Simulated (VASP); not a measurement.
Here is a VASP 6.6.1 calculation.

POSCAR

```
SnO2
1.0
    4.6522063033      0.0000000000      0.0000000000
    0.0000000000      4.6524025100      0.0000000000
    0.0000000000      0.0000000000      3.1494926800
Sn O
2 4
Direct
    0.5000000000      0.5000000000      0.5000000000
    0.0000000000      0.0000000000      0.0000000000
    0.3054014549      0.3054754442      0.0000000000
    0.8054014549      0.1945245558      0.5000000000
    0.1945985451      0.8054754442      0.5000000000
    0.6945985451      0.6945245558      0.0000000000
```

Contents of INCAR.step1:

```
ALGO = Normal
EDIFF = 1E-4
ENCUT = 600
GGA = PE
ISMEAR = 0
KPAR = 4
LASPH = T
LCHARG = F
LREAL = F
LWAVE = T
NELM = 80
PREC = Accurate
SIGMA = 0.02
```

The input INCAR.step2:

```
ALGO = Normal
EDIFF = 1E-6
EDIFFG = -0.01
ENCUT = 600
IBRION = 2
ISIF = 4
ISMEAR = 0
ISTART = 1
KPAR = 4
LASPH = T
LCHARG = F
LMIXTAU = T
LREAL = F
LWAVE = F
METAGGA = R2SCAN
NELM = 80
NSW = 50
PREC = Accurate
SIGMA = 0.02
```

KPOINTS

```
k-points
0
Gamma
  6 6 8
```

Potentials or basis: VASP PAW PBE potentials, release 64 (Sn_d, O).

Launch:

```bash
$ cat potpaw_PBE.64/Sn_d/POTCAR potpaw_PBE.64/O/POTCAR > POTCAR
$ cp INCAR.step1 INCAR
$ mpirun -np 4 vasp_std > vasp.out
$ cp INCAR.step2 INCAR
$ mpirun -np 4 vasp_std > vasp.out
```

Question: What does it give for the band gap on the k mesh?

Answer: 2.52 eV.

Stress tensor (GPa, compression positive):
```
15.85  0.00  0.00
 0.00 15.85  0.00
 0.00  0.00 15.97
```

Caveat: the PAW data sets were made with another functional, which shifts forces and pressure a little; spin-orbit coupling is left out, which moves the levels of the heavy elements.

Timing: the r2SCAN cell relaxation behind this (6 atoms in its input) needed 6.6 min (wall time) on 4 MPI ranks of Intel Xeon Platinum 8488C (Sapphire Rapids). The host was shared with other jobs, which can slow a run.
